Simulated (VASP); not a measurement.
Here is a VASP 6.6.1 calculation.

Contents of INCAR:

```
PREC = Accurate
ENCUT = 600
EDIFF = 1E-7
ISMEAR = 0
SIGMA = 0.1
LREAL = False
LASPH = True
NELM = 80
ALGO = Fast
ISIF = 3
LWAVE = False
LCHARG = False
GGA = PE
IVDW = 12
IBRION = 2
NSW = 80
EDIFFG = -0.01
```

Contents of KPOINTS:

```
Automatic mesh
0
Gamma
  18 18 6
```

File POSCAR:

```
Cr
1.0
    2.6607219779      0.0000000000      0.0000000000
   -1.3303609889      2.3042528253      0.0000000000
    0.0000000000      0.0000000000      7.5707878981
Cr
4
Direct
    0.0000000000      0.0000000000      0.0000000000
    0.3333333333      0.6666666667      0.2500000000
    0.0000000000      0.0000000000      0.5000000000
    0.6666666667      0.3333333333      0.7500000000
```

Potentials or basis: VASP PAW PBE potentials, release 64 (Cr_pv).

The run is started by

```console
$ cat potpaw_PBE.64/Cr_pv/POTCAR > POTCAR
$ mpirun -np 1 vasp_std > vasp.out
```

(1) Estimate the space group after relaxing (to 0.1 Å).

(2) What does it give for the relaxed volume?

(3) What does it give for the relaxed cell?

Results:

(1) P6_3/mmc (No. 194).

(2) 11.57 Å³/atom.

(3) a = 2.678 Å, b = 2.678 Å, c = 7.453 Å, α = 90.00°, β = 90.00°, γ = 120.00°.

Caveat: the run has no spin polarisation.

The PBE+D3(BJ) cell relaxation behind this (4 atoms in its input) took 29 min of wall time on one MPI rank of virtual AMD Turin. The host was shared with other jobs.
